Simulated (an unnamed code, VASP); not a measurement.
**One calculation of Si, two programs**

```xyz
8
Lattice="4.7155 2.7225 1.8887 -4.7155 2.7225 1.8887 0.0000 -5.4450 1.8887" Properties=species:S:1:pos:R:3 pbc="T T T"
Si   -3.2913   -0.8301    2.3569
Si    3.2913    0.8301    3.3093
Si    0.0000    0.0000    4.0367
Si   -0.9268   -3.2654    3.3093
Si   -2.3645    2.4353    3.3093
Si    0.9268    3.2654    2.3569
Si    0.0000    0.0000    1.6295
Si    2.3645   -2.4353    2.3569
```

Alike in both runs: task single point; functional r2SCAN; k mesh 12 × 12 × 12; occupations gaussian, width 0.15 eV; no spin polarisation.

```csv
,VASP,unnamed code
version,VASP 6.6.1,unnamed code
potentials or method,"VASP PAW PBE potentials, release 64 (Si)","scalar-relativistic, plane waves, PAW"
plane-wave cutoff (eV),520,500
valence electrons in the cell,32,32
```

The unnamed code gave:

```
gap on the k mesh at the Fermi level (eV) : none
pressure (GPa)                            : 0.0
rms of the force components (eV/Å)        : 0.002
```

Estimate VASP's values.

gap on the k mesh at the Fermi level (eV): none; pressure (GPa): -0.2; rms of the force components (eV/Å): 0.004.

VASP's potentials were made for PBE, not for r2SCAN. Atom by atom the forces differ by 0.005 eV/Å (rms over components). A gap of «none» marks a metal or a gap that the smearing closes. With one functional, cell and mesh, what is left measures potentials, basis and numerics.

Cost of the runs:

- unnamed code: 60 s of wall time on 2 threads of an Arm Neoverse V2, started by `dft run input.yaml --threads 2 --pin off --max-ram 5120MiB --backend cpu --events-out ev --progress --plain --runs-dir out`.

Each run was timed once on a host shared with other jobs, which can slow it. A time includes anything else that the run computed. The unnamed code was a development build. These times show the scale of the cost.
